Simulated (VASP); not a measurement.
# AlNi5 in VASP: notebook

The runs below take AlNi5 through single point, relaxation of cell and atoms, with PBE.

All numbers are computed with VASP 6.6.1; they aren't measurements. Logs are shortened: lines on timing, memory, paths and dates and some standing lists are left out, and cuts for length are marked.

### Step 1. The cell of the first run

It takes space group P-3m1 (No. 164, trigonal). The conventional cell has a = 2.570 Å, b = 2.570 Å, c = 11.962 Å, α = 90.00°, β = 90.00°, γ = 120.00°. Within 3.3 Å of Al (site symmetry -3m) lie 6 Ni at 2.46 Å and 6 Al at 2.57 Å. Within 3.3 Å of Ni (site symmetry 3m) lie 12 Ni at 2.48 to 2.57 Å. Within 3.3 Å of Ni (site symmetry 3m) lie 3 Al at 2.46 Å and 9 Ni at 2.52 to 2.57 Å. Within 3.3 Å of Ni (site symmetry -3m) lie 12 Ni at 2.48 to 2.57 Å.

### Step 2. Single point, PBE, collinear spin, ferromagnetic start

Contents of INCAR:

```
SYSTEM = AlNi5
ALGO = Normal
EDIFF = 1E-6
ENCUT = 520
GGA = PE
ISIF = 2
ISMEAR = 0
ISPIN = 2
KPAR = 4
LASPH = .True.
LCHARG = .True.
LMAXMIX = 4
LORBIT = 11
LREAL = .False.
LVHAR = .True.
LWAVE = .False.
MAGMOM = 0 0 -0.66 -0.66 -0.2 -0.2 -0.2 -0.2 -0.66 -0.66 -0.77 -0.77
NBANDS = 69
NELM = 150
PREC = Accurate
SIGMA = 0.2
```

Contents of KPOINTS:

```
k-points
0
Gamma
  8 6 2
  0 0 0
```

Contents of POSCAR:

```
AlNi5
1.0
    2.5700213218      0.0000000000      0.0000000000
    0.0000000001      4.4514075059      0.0000000000
    0.0000000000      0.0000000000     11.9620265274
Al Ni
2 10
Direct
    1.0000000000      0.0000000000      0.0000000000
    0.5000000000      0.5000000000      0.0000000000
    0.5000000000      0.1666666667      0.6658763964
    1.0000000000      0.6666666667      0.6658763964
    1.0000000000      0.3333333333      0.8356735376
    0.5000000000      0.8333333333      0.8356735376
    0.5000000000      0.1666666667      0.1643264624
    1.0000000000      0.6666666667      0.1643264624
    1.0000000000      0.3333333333      0.3341236036
    0.5000000000      0.8333333333      0.3341236036
    1.0000000000      0.0000000000      0.5000000000
    0.5000000000      0.5000000000      0.5000000000
```

Potentials or basis: VASP PAW PBE potentials, release 64 (Al, Ni).

Started as:

```sh
$ cat potpaw_PBE.64/Al/POTCAR potpaw_PBE.64/Ni/POTCAR > POTCAR
$ mpirun -np 4 vasp_std > vasp.out
```

OUTCAR:

```text
SYSTEM = AlNi5
   EDIFF = 1E-6
   ENCUT = 520
   GGA = PE
   ISIF = 2
   ISMEAR = 0
   ISPIN = 2
   LASPH = .True.
   LORBIT = 11
   LREAL = .False.
   NELM = 150
   PREC = Accurate

 ion  position               nearest neighbor table
   1  0.000  0.000  0.000-   5 2.46   8 2.46   6 2.46   7 2.46   6 2.46   7 2.46   2 2.57   2 2.57
                             2 2.57   2 2.57
   2  0.500  0.500  0.000-   6 2.46   7 2.46   5 2.46   8 2.46   5 2.46   8 2.46   1 2.57   1 2.57
                             1 2.57   1 2.57
   3  0.500  0.167  0.666-  12 2.48  11 2.48  11 2.48   5 2.52   5 2.52   6 2.52   4 2.57   4 2.57
                             4 2.57   4 2.57
   4  0.000  0.667  0.666-  11 2.48  12 2.48  12 2.48   6 2.52   6 2.52   5 2.52   3 2.57   3 2.57
                             3 2.57   3 2.57
   5  0.000  0.333  0.836-   1 2.46   2 2.46   2 2.46   3 2.52   3 2.52   4 2.52   6 2.57   6 2.57
                             6 2.57   6 2.57
   6  0.500  0.833  0.836-   2 2.46   1 2.46   1 2.46   4 2.52   4 2.52   3 2.52   5 2.57   5 2.57
                             5 2.57   5 2.57
   7  0.500  0.167  0.164-   2 2.46   1 2.46   1 2.46   9 2.52   9 2.52  10 2.52   8 2.57   8 2.57
                             8 2.57   8 2.57
   8  0.000  0.667  0.164-   1 2.46   2 2.46   2 2.46  10 2.52  10 2.52   9 2.52   7 2.57   7 2.57
                             7 2.57   7 2.57
   9  0.000  0.333  0.334-  11 2.48  12 2.48  12 2.48   7 2.52   7 2.52   8 2.52  10 2.57  10 2.57
                            10 2.57  10 2.57
  10  0.500  0.833  0.334-  12 2.48  11 2.48  11 2.48   8 2.52   8 2.52   7 2.52   9 2.57   9 2.57
                             9 2.57   9 2.57
  11  0.000  0.000  0.500-   4 2.48   9 2.48  10 2.48   3 2.48   3 2.48  10 2.48  12 2.57  12 2.57
                            12 2.57  12 2.57
  12  0.500  0.500  0.500-   3 2.48  10 2.48   9 2.48   4 2.48   4 2.48   9 2.48  11 2.57  11 2.57
                            11 2.57  11 2.57

  LATTYP: Found a simple orthorhombic cell.
 ALAT       =     2.5700213218
 B/A-ratio  =     1.7320508076
 C/A-ratio  =     4.6544464149

  Lattice vectors:

 A1 = (   2.5700213218,   0.0000000000,   0.0000000000)
 A2 = (   0.0000000001,   4.4514075059,   0.0000000000)
 A3 = (   0.0000000000,   0.0000000000,  11.9620265274)

Analysis of symmetry for initial positions (statically):
=====================================================================
 Subroutine PRICEL returns following result:

  LATTYP: Found a hexagonal cell.
 ALAT       =     2.5700213218
 C/A-ratio  =     4.6544464149
[... 12 lines left out ...]
 Subroutine GETGRP returns: Found  4 space group operations
 (whereof  4 operations were pure point group operations)
 out of a pool of  8 trial point group operations.

The static configuration has the point symmetry C_2h.

Analysis of symmetry for dynamics (positions and initial velocities):
=====================================================================
 Subroutine PRICEL returns following result:

  LATTYP: Found a hexagonal cell.
 ALAT       =     2.5700213218
 C/A-ratio  =     4.6544464149
[... 12 lines left out ...]
 Subroutine GETGRP returns: Found  4 space group operations
 (whereof  4 operations were pure point group operations)
 out of a pool of  8 trial point group operations.

The dynamic configuration has the point symmetry C_2h.

Analysis of structural, dynamic, and magnetic symmetry:
=====================================================================
 Subroutine PRICEL returns following result:

  LATTYP: Found a hexagonal cell.
 ALAT       =     2.5700213218
 C/A-ratio  =     4.6544464149
[... 12 lines left out ...]
 Subroutine GETGRP returns: Found  4 space group operations
 (whereof  4 operations were pure point group operations)
 out of a pool of  8 trial point group operations.

The overall configuration has the point symmetry C_2h.

 Subroutine INISYM returns: Found  4 space group operations
 (whereof  4 operations are pure point group operations),
 and found     2 'primitive' translations

[... 52 lines left out ...]
      3       1.3222      1.00000
      4       3.6713      1.00000
      5       3.9039      1.00000
      6       4.1570      1.00000
[... 1621 lines left out ...]
     64      14.1615      0.00000
     65      14.2567      0.00000

 [... further k-points ...]

 spin component 2

 k-point     1 :       0.0000    0.0000    0.0000
  band No.  band energies     occupation
      1      -1.7821      1.00000
      2       1.1104      1.00000
      3       1.3445      1.00000
      4       3.6402      1.00000
      5       3.8627      1.00000
      6       4.1258      1.00000
[... 1621 lines left out ...]
     64      14.0950      0.00000
     65      14.1424      0.00000

 [... further k-points ...]

 [bands above 65 left out]

------------------------ aborting loop because EDIFF is reached ----------------------------------------

  FORCE on cell =-STRESS in cart. coord.  units (eV):
  Direction    XX          YY          ZZ          XY          YZ          ZX
  --------------------------------------------------------------------------------------
  -------------------------------------------------------------------------------------
  Total        0.5219801      0.3155056      0.4558749      0.0000000     -0.0930981     -0.0000000
  in kB        6.1111888      3.6938465      5.3372488      0.0000000     -1.0899649     -0.0000000
  external PRESSURE =       5.0474280 kB  Pullay stress =       0.0000000 kB

 VOLUME and BASIS-vectors are now :
 -----------------------------------------------------------------------------
  energy-cutoff  :      520.00
  volume of cell :      136.85
      direct lattice vectors                 reciprocal lattice vectors
     2.570021322  0.000000000  0.000000000     0.389101830 -0.000000000  0.000000000
     0.000000000  4.451407506  0.000000000     0.000000000  0.224648046  0.000000000
     0.000000000  0.000000000 11.962026527     0.000000000  0.000000000  0.083597875

 POSITION                                       TOTAL-FORCE (eV/Angst)
 -----------------------------------------------------------------------------------
      0.00000      0.00000      0.00000        -0.000000      0.000000      0.000000
      1.28501      2.22570      0.00000        -0.000000      0.000000      0.000000
      1.28501      0.74190      7.96523         0.000000      0.000244      0.013966
      0.00000      2.96761      7.96523         0.000000      0.000244      0.013966
      0.00000      1.48380      9.99635        -0.000000     -0.005363     -0.015795
      1.28501      3.70951      9.99635        -0.000000     -0.005363     -0.015795
      1.28501      0.74190      1.96568         0.000000      0.005363      0.015795
      0.00000      2.96761      1.96568         0.000000      0.005363      0.015795
      0.00000      1.48380      3.99680        -0.000000     -0.000244     -0.013966
      1.28501      3.70951      3.99680        -0.000000     -0.000244     -0.013966
      0.00000      0.00000      5.98101        -0.000000      0.000000     -0.000000
      1.28501      2.22570      5.98101        -0.000000      0.000000      0.000000
 -----------------------------------------------------------------------------------
    total drift:                               -0.000000      0.000000      0.000000

  FREE ENERGIE OF THE ION-ELECTRON SYSTEM (eV)
  ---------------------------------------------------
  free  energy   TOTEN  =       -63.4240464893 eV

  energy  without entropy=      -63.0782182606  energy(sigma->0) =      -63.25113237

 total charge

# of ion       s       p       d       tot
------------------------------------------
    1        0.420   0.456   0.000   0.876
    2        0.420   0.456   0.000   0.876
    3        0.477   0.449   8.301   9.228
    4        0.477   0.449   8.301   9.228
    5        0.481   0.499   8.376   9.356
    6        0.481   0.499   8.376   9.356
    7        0.481   0.499   8.376   9.356
    8        0.481   0.499   8.376   9.356
    9        0.477   0.449   8.301   9.228
   10        0.477   0.449   8.301   9.228
   11        0.479   0.462   8.296   9.237
   12        0.479   0.462   8.296   9.237
--------------------------------------------------
tot          5.633   5.626  83.302  94.561

 magnetization (x)

# of ion       s       p       d       tot
------------------------------------------
    1        0.001   0.003   0.000   0.004
    2        0.001   0.003   0.000   0.004
    3        0.004   0.018  -0.590  -0.568
    4        0.004   0.018  -0.590  -0.568
    5        0.003   0.012  -0.195  -0.180
    6        0.003   0.012  -0.195  -0.180
    7        0.003   0.012  -0.195  -0.180
    8        0.003   0.012  -0.195  -0.180
    9        0.004   0.018  -0.590  -0.568
   10        0.004   0.018  -0.590  -0.568
   11        0.005   0.022  -0.687  -0.660
   12        0.005   0.022  -0.687  -0.660
--------------------------------------------------
tot          0.041   0.167  -4.512  -4.304
```

Wall time 6 min (4 MPI ranks of Intel Xeon Platinum 8488C (Sapphire Rapids), shared host); peak memory 0.63 GiB.

What came out:

```yaml
Free_energy: -63.4240 eV
Pressure: 0.5 GPa
Largest_force: 0.017 eV/Å
Net_moment: -4.18 μB per cell
Site_moments: Al +0.00; Ni -0.57, -0.18, -0.66 (each value once) μB
Valence_electrons_inside_the_program's_atomic_spheres: Al 0.88; Ni 9.23, 9.36, 9.24 (each value once)
```

Forces on the atoms (eV/Å):
```
Al   0.000  0.000  0.000
Al   0.000  0.000  0.000
Ni   0.000  0.000  0.014
Ni   0.000  0.000  0.014
Ni   0.000 -0.005 -0.016
Ni   0.000 -0.005 -0.016
Ni   0.000  0.005  0.016
Ni   0.000  0.005  0.016
Ni   0.000  0.000 -0.014
Ni   0.000  0.000 -0.014
Ni   0.000  0.000  0.000
Ni   0.000  0.000  0.000
```

Levels at points of the mesh, in eV from the Fermi level:
Spin up:
```tsv
k point	band 48	band 49	band 50	band 51	band 52	band 53	band 54	band 55
(0.00, 0.00, 0.00)	-0.36	-0.36	-0.09	-0.08	-0.03	0.07	0.07	0.09
(0.50, 0.00, 0.00)	0.02	0.13	0.13	0.24	0.24	1.09	1.09	1.31
(0.00, 0.50, 0.00)	-0.58	-0.54	-0.54	-0.42	-0.42	-0.27	-0.27	0.02
(0.50, 0.50, 0.00)	0.09	0.16	0.16	0.29	0.29	0.51	0.51	0.71
(0.00, 0.00, 0.50)	-0.36	-0.36	-0.09	-0.08	-0.03	0.07	0.07	0.09
(0.50, 0.00, 0.50)	0.04	0.16	0.16	0.23	0.23	1.12	1.12	1.56
(0.00, 0.50, 0.50)	-0.62	-0.58	-0.58	-0.42	-0.42	-0.27	-0.27	-0.10
(0.50, 0.50, 0.50)	0.09	0.16	0.16	0.29	0.29	0.29	0.29	0.82
```
Spin down:
```tsv
k point	band 51	band 52	band 53	band 54	band 55	band 56	band 57	band 58	band 59	band 60
(0.00, 0.00, 0.00)	-0.58	-0.57	-0.52	-0.49	-0.38	-0.30	-0.29	0.01	0.61	1.49
(0.50, 0.00, 0.00)	-0.14	-0.14	0.83	0.83	0.84	0.84	1.85	1.85	2.62	2.62
(0.00, 0.50, 0.00)	-0.92	-0.92	-0.74	-0.74	-0.52	-0.52	-0.38	-0.38	0.38	0.38
(0.50, 0.50, 0.00)	-0.30	-0.30	0.01	0.01	0.61	0.61	1.49	1.49	1.62	1.62
(0.00, 0.00, 0.50)	-0.58	-0.58	-0.58	-0.52	-0.49	-0.30	-0.29	-0.13	0.71	1.00
(0.50, 0.00, 0.50)	-0.14	-0.14	0.75	0.75	1.28	1.28	1.36	1.36	2.04	2.04
(0.00, 0.50, 0.50)	-0.92	-0.92	-0.74	-0.74	-0.55	-0.55	-0.52	-0.52	1.27	1.27
(0.50, 0.50, 0.50)	-0.30	-0.30	-0.13	-0.13	0.71	0.71	1.00	1.00	2.06	2.06
```

(Continued in part 2 of 2.)
